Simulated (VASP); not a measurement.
# InSe in VASP: notebook, part 2 of 2

VASP 6.6.1. Earlier steps stand in the parts before.

## (3) Single point, LDA

INCAR

```
PREC     = Accurate       # precision mode
ENCUT    = 520            # plane-wave cutoff, eV
EDIFF    = 1E-6           # SCF threshold, eV
ISMEAR   = 0              # smearing method
SIGMA    = 0.05           # smearing width, eV
LREAL    = F              # projectors in reciprocal space
LASPH    = T              # aspherical terms in the spheres
NELM     = 100            # most SCF steps
ALGO     = Normal         # electronic algorithm
ISIF     = 2              # what is computed and relaxed
LWAVE    = F              # write WAVECAR
LCHARG   = F              # write CHGCAR
LDIPOL   = T            
IDIPOL   = 3            
DIPOL    = 0.5 0.5 0.500
GGA      = CA             # functional
NBANDS   = 48             # bands
```

KPOINTS

```
Automatic mesh
0
Gamma
  9 9 1
```

POSCAR

```
InSe
1.0
    3.9732776036      0.0000000000      0.0000000000
   -1.9866388018      3.4409593410      0.0000000000
    0.0000000000      0.0000000000     28.4083337189
Se In
4 4
Direct
    0.0000000000      0.0000000000      0.2641455192
    0.0000000000      0.0000000000      0.4497261900
    0.6666666667      0.3333333333      0.5502763464
    0.6666666667      0.3333333333      0.7358130512
    0.6666666667      0.3333333333      0.3086096608
    0.6666666667      0.3333333333      0.4050846722
    0.3333333333      0.6666666667      0.5948748144
    0.3333333333      0.6666666667      0.6913448483
```

Potentials or basis: VASP PAW LDA potentials, release 64 (Se, In_d).

The run is started by

```sh
$ cat potpaw_LDA.64/Se/POTCAR potpaw_LDA.64/In_d/POTCAR > POTCAR
$ mpirun -np 1 vasp_std > vasp.out
```

OUTCAR:

```text
PREC = Accurate
   ENCUT = 520
   EDIFF = 1E-6
   ISMEAR = 0
   LREAL = F
   LASPH = T
   NELM = 100
   ISIF = 2
   GGA = CA

 ion  position               nearest neighbor table
   1  0.000  0.000  0.264-   5 2.62   5 2.62   5 2.62
   2  0.000  0.000  0.450-   6 2.62   6 2.62   6 2.62
   3  0.667  0.333  0.550-   7 2.62   7 2.62   7 2.62
   4  0.667  0.333  0.736-   8 2.62   8 2.62   8 2.62
   5  0.667  0.333  0.309-   1 2.62   1 2.62   1 2.62   6 2.74
   6  0.667  0.333  0.405-   2 2.62   2 2.62   2 2.62   5 2.74
   7  0.333  0.667  0.595-   3 2.62   3 2.62   3 2.62   8 2.74
   8  0.333  0.667  0.691-   4 2.62   4 2.62   4 2.62   7 2.74

  LATTYP: Found a hexagonal cell.
 ALAT       =     3.9732776036
 C/A-ratio  =     7.1498487025

  Lattice vectors:

 A1 = (   3.9732776036,   0.0000000000,   0.0000000000)
 A2 = (  -1.9866388018,   3.4409593410,   0.0000000000)
 A3 = (   0.0000000000,   0.0000000000,  28.4083337189)

Analysis of symmetry for initial positions (statically):
=====================================================================
 Subroutine PRICEL returns:
 Original cell was already a primitive cell.

 Routine SETGRP: Setting up the symmetry group for a
 hexagonal supercell.

 Subroutine GETGRP returns: Found  6 space group operations
 (whereof  6 operations were pure point group operations)
 out of a pool of 24 trial point group operations.

The static configuration has the point symmetry C_3v.

Analysis of symmetry for dynamics (positions and initial velocities):
=====================================================================
 Subroutine PRICEL returns:
 Original cell was already a primitive cell.

 Routine SETGRP: Setting up the symmetry group for a
 hexagonal supercell.

 Subroutine GETGRP returns: Found  6 space group operations
 (whereof  6 operations were pure point group operations)
 out of a pool of 24 trial point group operations.

The dynamic configuration has the point symmetry C_3v.

 Subroutine INISYM returns: Found  6 space group operations
 (whereof  6 operations are pure point group operations),
 and found     1 'primitive' translations

----------------------------------------------------------------------------------------

                                     Primitive cell

  volume of cell :     388.3955

  direct lattice vectors                    reciprocal lattice vectors
     3.973277604  0.000000000  0.000000000     0.251681382  0.145308314  0.000000000
    -1.986638802  3.440959341  0.000000000     0.000000000  0.290616628  0.000000000
     0.000000000  0.000000000 28.408333719     0.000000000  0.000000000  0.035200938

  length of vectors
     3.973277604  3.973277604 28.408333719     0.290616628  0.290616628  0.035200938

  position of ions in fractional coordinates (direct lattice)
     0.000000000  0.000000000  0.264145519
     0.000000000  0.000000000  0.449726190
     0.666666667  0.333333333  0.550276346
     0.666666667  0.333333333  0.735813051
     0.666666667  0.333333333  0.308609661
     0.666666667  0.333333333  0.405084672
     0.333333333  0.666666667  0.594874814
     0.333333333  0.666666667  0.691344848

[... 51 lines left out ...]
   k-points           NKPTS =     12   k-points in BZ     NKDIM =     12   number of bands    NBANDS=     48
   number of dos      NEDOS =    301   number of ions     NIONS =      8
   total plane-waves  NPLWV = 194400
   dimension x,y,z NGX =    30 NGY =   30 NGZ =  216
   dimension x,y,z NGXF=    60 NGYF=   60 NGZF=  432
   ions per type =               4   4
   NGX,Y,Z   is equivalent  to a cutoff of  12.55, 12.55, 12.64 a.u.
   NGXF,Y,Z  is equivalent  to a cutoff of  25.10, 25.10, 25.28 a.u.
 SYSTEM =  unknown system
   PREC   = accura    normal or accurate (medium, high low for compatibility)
   ISTART =      0    job   : 0-new  1-cont  2-samecut
   ICHARG =      2    charge: 1-file 2-atom 10-const
   ISPIN  =      1    spin polarized calculation?
   LNONCOLLINEAR =      F non collinear calculations
   LSORBIT =      F    spin-orbit coupling
   LASPH  =      T    aspherical Exc in radial PAW
   ENCUT  =  520.0 eV  38.22 Ry    6.18 a.u.   7.39  7.39 52.82*2*pi/ulx,y,z
   NELM   =    100;   NELMIN=  2; NELMDL= -5     # of ELM steps
   EDIFF  = 0.1E-05   stopping-criterion for ELM
   LREAL  =      F    real-space projection
   EDIFFG = 0.1E-04   stopping-criterion for IOM
   NSW    =      0    number of steps for IOM
   IBRION =     -1    ionic relax: 0-MD 1-quasi-New 2-CG
   NFREE  =      0    steps in history (QN), initial steepest desc. (CG)
   ISIF   =      2    stress and relaxation
   ISYM   =      2    0-nonsym 1-usesym 2-fastsym
   POTIM  = 0.5000    time-step for ionic-motion
   TEBEG  =    0.0;   TEEND  =   0.0 temperature during run
   PSTRESS=    0.0 pullay stress
   NELECT =      76.0000    total number of electrons
   NUPDOWN=      -1.0000    fix difference up-down
   EMIN   =  10.00;   EMAX   =-10.00  energy-range for DOS
   EFERMI =   0.00;   METHOD = LEGACY
   ISMEAR =     0;   SIGMA  =   0.05  broadening in eV -4-tet -1-fermi 0-gaus
   EFERMI_NEDOS =   21; number of points for ismear=-14 and -15
   IALGO  =     38    algorithm
   IMIX   =      4    mixing-type and parameters
     AMIX     =   0.40;   BMIX     =  1.00
     AMIX_MAG =   1.60;   BMIX_MAG =  1.00
  volume/ion in A,a.u.               =      48.55       327.63
  Fermi-wavevector in a.u.,A,eV,Ry     =   0.950433  1.796057 12.290442  0.903322
  Thomas-Fermi vector in A             =   2.078809
   LORBIT       =      0    0 simple, 1 ext, 2 COOP (PROOUT), +10 PAW based schemes
   GGA     = CA    functional components
   LHFCALC =     F    Hartree Fock is set to
   AEXX    =    0.0000 exact exchange contribution
   IVDW    =     0    specifies the selected vdW correction
   LEPSILON=     F    determine dielectric tensor
   LRPA    =     F    only Hartree local field effects (RPA)
 non-spin polarized calculation
 Gauss-broadening in eV      SIGMA  =   0.05
  energy-cutoff  :      520.00
  volume of cell :      388.40
 maximum number of plane-waves:     10539
 NGX is ok and might be reduce to    30

 number of electron      75.9999978 magnetization

 dipolmoment           0.000000      0.000000      0.000740 electrons x Angstroem

 Free energy of the ion-electron system (eV)
  ---------------------------------------------------
  ext. energy  EPLUGINS =         0.00000000
  ---------------------------------------------------
  free energy    TOTEN  =       -33.20143133 eV

  energy without entropy =      -33.20143133  energy(sigma->0) =      -33.20143133

 E-fermi :   0.1229     XC(G=0):  -5.8147

 val. band max:       -0.1304555883   @ k =   0.1111   0.0000   0.0000
 cond. band min:       0.8365132205   @ k =   0.0000   0.0000   0.0000
 fundamental gap:      0.9669688088
 Fermi energy:         0.1228908749

 k-point     1 :       0.0000    0.0000    0.0000
  band No.  band energies     occupation
      1     -14.6182      2.00000
      2     -14.6051      2.00000
      3     -14.3973      2.00000
      4     -14.3973      2.00000
      5     -14.3839      2.00000
      6     -14.3839      2.00000
[... 601 lines left out ...]
     47       5.9805      0.00000
     48       6.0103      0.00000

------------------------ aborting loop because EDIFF is reached ----------------------------------------

 vacuum level on the upper side and lower side of the slab       (xc-potential included)        -0.174        -0.183

  FORCE on cell =-STRESS in cart. coord.  units (eV):
  Direction    XX          YY          ZZ          XY          YZ          ZX
  --------------------------------------------------------------------------------------
  -------------------------------------------------------------------------------------
  Total       -0.1736074     -0.1736074      0.1865566      0.0000000     -0.0000000      0.0000000
  in kB       -0.7161509     -0.7161509      0.7695679      0.0000000     -0.0000000      0.0000000
  external PRESSURE =      -0.2209113 kB  Pullay stress =       0.0000000 kB

 VOLUME and BASIS-vectors are now :
 -----------------------------------------------------------------------------
  energy-cutoff  :      520.00
  volume of cell :      388.40
      direct lattice vectors                 reciprocal lattice vectors
     3.973277604  0.000000000  0.000000000     0.251681382  0.145308314  0.000000000
    -1.986638802  3.440959341  0.000000000     0.000000000  0.290616628  0.000000000
     0.000000000  0.000000000 28.408333719     0.000000000  0.000000000  0.035200938

 POSITION                                       TOTAL-FORCE (eV/Angst)
 -----------------------------------------------------------------------------------
      0.00000      0.00000      7.50393        -0.000000      0.000000     -0.027926
      0.00000      0.00000     12.77597        -0.000000      0.000000      0.026846
      1.98664      1.14699     15.63243        -0.000000     -0.000000     -0.026485
      1.98664      1.14699     20.90322         0.000000      0.000000      0.027617
      1.98664      1.14699      8.76709         0.000000     -0.000000      0.011842
      1.98664      1.14699     11.50778         0.000000      0.000000     -0.012803
     -0.00000      2.29397     16.89940        -0.000000      0.000000      0.012853
     -0.00000      2.29397     19.63996        -0.000000      0.000000     -0.011944
 -----------------------------------------------------------------------------------
    total drift:                               -0.000001      0.000000     -0.000021

  FREE ENERGIE OF THE ION-ELECTRON SYSTEM (eV)
  ---------------------------------------------------
  free  energy   TOTEN  =       -33.2014313324 eV

  energy  without entropy=      -33.2014313324  energy(sigma->0) =      -33.20143133

 vacuum level on the upper side and lower side of the slab         5.488         5.478
```

Run time: 8.8 min. Hardware: 1 thread of Intel Xeon (Emerald Rapids), shared host; peak memory 0.44 GiB.

Results:

- Free energy: -33.2014 eV
- Largest force: 0.028 eV/Å
- Band gap on the k mesh: 0.97 eV (least direct gap 1.06 eV)

Forces in eV/Å, atoms in the order of the input:
```
Se   0.000  0.000 -0.028
Se   0.000  0.000  0.027
Se   0.000  0.000 -0.026
Se   0.000  0.000  0.028
In   0.000  0.000  0.012
In   0.000  0.000 -0.013
In   0.000  0.000  0.013
In   0.000  0.000 -0.012
```

Caveat: spin-orbit coupling is left out, which moves the levels of the heavy elements.
